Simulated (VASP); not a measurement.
Runs of VASP 6.6.1 on CrSeS. The structure is that of space group P3m1 (No. 156), or close to it. The cells are those of the table. 

```csv
level,potentials or basis,cell,gap on the mesh (eV),largest force (eV/Å)
LDA,"VASP PAW LDA potentials, release 64 (Cr_pv, S, Se)","a = 3.038, b = 3.038, c = 29.810 Å, angles 90.0, 90.0, 120.0°, 3 atoms",none,(a)
r2SCAN,"VASP PAW PBE potentials, release 64 (Cr_pv, S, Se)","a = 3.155, b = 3.155, c = 29.810 Å, angles 90.0, 90.0, 120.0°, 3 atoms",none,0.03
PBE,"VASP PAW PBE potentials, release 64 (Cr_pv, S, Se)","a = 3.155, b = 3.155, c = 29.810 Å, angles 90.0, 90.0, 120.0°, 3 atoms",none,0.32
PBEsol,"VASP PAW PBE potentials, release 64 (Cr_pv, S, Se)","a = 3.070, b = 3.070, c = 29.810 Å, angles 90.0, 90.0, 120.0°, 3 atoms",none,0.03
LDA,"VASP PAW LDA potentials, release 64 (Cr_pv, S, Se)","a = 3.155, b = 3.155, c = 29.810 Å, angles 90.0, 90.0, 120.0°, 3 atoms",none,0.42
PBE,"VASP PAW PBE potentials, release 64 (Cr_pv, S, Se)","a = 3.141, b = 3.141, c = 29.810 Å, angles 90.0, 90.0, 120.0°, 3 atoms",none,0.02
```

Alike in all rows: task single point; no spin polarisation; k mesh 12 × 12 × 1; cutoff (eV) 520; smearing fermi-dirac 0.02 eV.

**Question.** Fill in the values left out.

**Answer.** (a) 0.04.

Caveats: the run has no spin polarisation; the PAW data sets were made with another functional, which shifts forces and pressure a little (some runs).

A k mesh can miss the band edges, and the runs leave out spin-orbit coupling on Se.

A gap of «none» marks levels without a gap at the run's occupations.

Wall-clock times with 3 atoms in the input: LDA single point (2 runs), 3 to 3.4 min each; PBE single point (2 runs), 3.4 min each; PBEsol single point, 3.7 min; r2SCAN single point, 11 min. They ran on one MPI rank of Intel Xeon Platinum 8488C (Sapphire Rapids). Launch command: `mpirun -np 1 vasp_std > vasp.out`. The times give a sense of scale, and aren't a controlled comparison. The hosts were shared, so the times are rough.
